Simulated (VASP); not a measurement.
InP, 2 atoms in the cell. Symmetry: R3m, No. 160, trigonal system. Conventional cell: a = 4.010 Å, b = 4.010 Å, c = 10.483 Å, α = 90.00°, β = 90.00°, γ = 120.00°. Within 3.3 Å of In (site symmetry 3m) lie 4 P at 2.50 to 2.54 Å. Within 3.3 Å of P (site symmetry 3m) lie 4 In at 2.50 to 2.54 Å.  This cell differs from its parent crystal: epitaxial 111 strain -4.0%.

* Program: VASP 6.6.1
* Task: single point
* Functional: r2SCAN
* Potentials or basis: VASP PAW PBE potentials, release 64 (In_d, P)
* Cutoff: 520 eV
* k mesh: 8 × 8 × 8
* Occupations: gaussian, width 0.01 eV
* Spin: no spin polarisation
* Dipole correction: no
* Further INCAR settings: ALGO = Normal; EDIFF = 1e-06; NBANDS = 16

Potentials or basis: VASP PAW PBE potentials, release 64 (In_d, P).

The run is started by

```sh
$ cat potpaw_PBE.64/In_d/POTCAR potpaw_PBE.64/P/POTCAR > POTCAR
$ cp INCAR.step1 INCAR
$ mpirun -np 1 vasp_std > vasp.out
$ cp INCAR.step2 INCAR
$ mpirun -np 1 vasp_std > vasp.out
```

Hardware: 1 thread of Intel Xeon 8259CL, on a shared host.

How long does it take, and how much memory?

It took 2.9 min on 1 thread of Intel Xeon 8259CL, with other jobs on the host, peak memory 0.22 GiB. Counts: k points 65.
